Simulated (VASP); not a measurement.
The system is LuSiN2.

```
Lu Si N
1.0
     3.44502    0.00000    0.00000
    -1.72251    2.98347    0.00000
     0.00000    0.00000    4.77792
Lu Si N
1 1 2
Cartesian
  0.0000 0.0000 2.3890
  0.0000 0.0000 0.0000
  1.7225 0.9945 1.2410
  0.0000 1.9890 3.5369
```

The cell was generated, and may not be a known phase.

| Item | Value |
| --- | --- |
| Program | VASP 6.6.1 |
| Task | relaxation of cell and atoms |
| Functional | PBE |
| Potentials or basis | VASP PAW PBE potentials, release 64 (Lu, Si, N) |
| Cutoff | 600 eV |
| k mesh | 6 × 6 × 4 |
| Occupations | gaussian, width 0.1 eV |
| Spin | no spin polarisation |

At the start: pressure 5.3 GPa; volume 12.28 Å³/atom.

Question: Where does the relaxation end?

Answer: Over 19 steps the energy falls by 813.6 meV/atom and the volume is 10.32 Å³/atom (-15.9 %); space group P-3m1 (No. 164, to 0.1 Å) before and after.

Step by step:
```csv
step,energy change (eV),largest force (eV/Å),pressure (GPa),volume (Å³)
1,0.0000,2.2244,5.27,49.11
2,-1.5338,1.5835,-14.33,50.91
3,-1.6305,1.6277,-11.02,50.68
4,-2.2670,2.5380,-6.19,45.28
5,-0.3207,3.7935,111.81,31.26
6,-2.5434,3.1031,-0.62,42.61
7,-2.7149,1.5935,32.01,36.67
8,-2.8263,2.6392,14.73,39.12
9,-2.8315,2.4374,18.65,38.51
10,-2.9864,0.8910,22.33,37.86
11,-2.9902,0.5691,23.35,37.74
12,-3.1624,0.3994,12.75,39.15
13,-3.2226,0.1495,-6.97,42.72
14,-3.2523,0.2100,-0.84,41.44
15,-3.2525,0.2156,-0.47,41.35
16,-3.2524,0.2200,-0.08,41.27
17,-3.2534,0.1547,0.08,41.26
18,-3.2543,0.0152,0.33,41.24
19,-3.2544,0.0075,0.17,41.29
```

Final structure:
```cif
data_structure
_symmetry_space_group_name_H-M 'P 1'
_symmetry_Int_Tables_number 1
_cell_length_a 2.9340
_cell_length_b 2.9340
_cell_length_c 5.5382
_cell_angle_alpha 90.000
_cell_angle_beta 90.000
_cell_angle_gamma 120.000
_cell_volume 41.29
loop_
_atom_site_label
_atom_site_type_symbol
_atom_site_fract_x
_atom_site_fract_y
_atom_site_fract_z
_atom_site_occupancy
Lu1 Lu 0.00000 0.00000 0.50000 1
Si1 Si 0.00000 0.00000 0.00000 1
N1 N 0.66667 0.33333 0.18352 1
N2 N 0.33333 0.66667 0.81648 1
```

Caveat: the volume moved by over 15 % at a fixed basis, so the end points are rough; an odd number of electrons without spin polarisation forces a metal; a magnetic or distorted state may lie lower.

Run time: the PBE cell relaxation behind this (4 atoms in its input) took 4.7 min of wall time on one MPI rank of Intel Xeon 6975P-C (Granite Rapids). Command: `mpirun -np 1 vasp_std > vasp.out`. The host was shared with other jobs, which can slow a run.
